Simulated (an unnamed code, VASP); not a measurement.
# Ti3Al5 in VASP and in the unnamed code

```
Ti Al
1.0
     3.89829    0.00000    0.00000
     0.00000    3.89829    0.00000
     0.00000    0.00000    8.74118
Ti Al
3 5
Direct
  0.00000 0.00000 0.50000
  0.50000 0.50000 0.00000
  0.50000 0.50000 0.50000
  0.00000 0.50000 0.25133
  0.00000 0.50000 0.74867
  0.50000 0.00000 0.25133
  0.50000 0.00000 0.74867
  0.00000 0.00000 0.00000
```

Change from the starting cell: strain +0.000 along x and y, +0.050 along z, atoms carried along.

Alike in both runs: task single point; functional r2SCAN; k mesh 10 × 10 × 6; occupations gaussian, width 0.15 eV; no spin polarisation.

```csv
,VASP,unnamed code
version,VASP 6.6.1,unnamed code
potentials or method,"VASP PAW PBE potentials, release 64 (Ti_sv, Al)","scalar-relativistic, plane waves, PAW"
plane-wave cutoff (eV),520,500
valence electrons in the cell,51,51
```

```tsv
	VASP	unnamed code	unnamed code less VASP
gap on the k mesh at the Fermi level (eV)	none	none	-
pressure (GPa)	-5.0	-5.0	0.00
traceless stress, the component that is largest in VASP (GPa)	-4.87	-4.87	+0.004
rms of the force components (eV/Å)	0.013	0.017	+0.0043
```

VASP's potentials were made for PBE, not for r2SCAN. Atom by atom the forces differ by 0.004 eV/Å (rms over components). A gap of «none» marks a metal or a gap that the smearing closes. With one functional, cell and mesh, what is left measures potentials, basis and numerics.

How long it took:

|  | VASP | unnamed code |
| --- | --- | --- |
| wall time | not given | 12 s |
| run on | 1 core | 2 threads |
| processor | Intel Xeon Platinum 8488C (Sapphire Rapids) | Intel Xeon 6975P-C (Granite Rapids) |
| launch command | `mpirun -np 1 vasp_std > vasp.out` | `dft run input.yaml --threads 2 --pin off --max-ram 5120MiB --backend cpu --events-out ev --progress --plain --runs-dir out` |

Each time is that of a single run on a host shared with other jobs, which can slow it. A time includes anything else that the run computed. The unnamed code was a development build. These times show the scale of the cost.
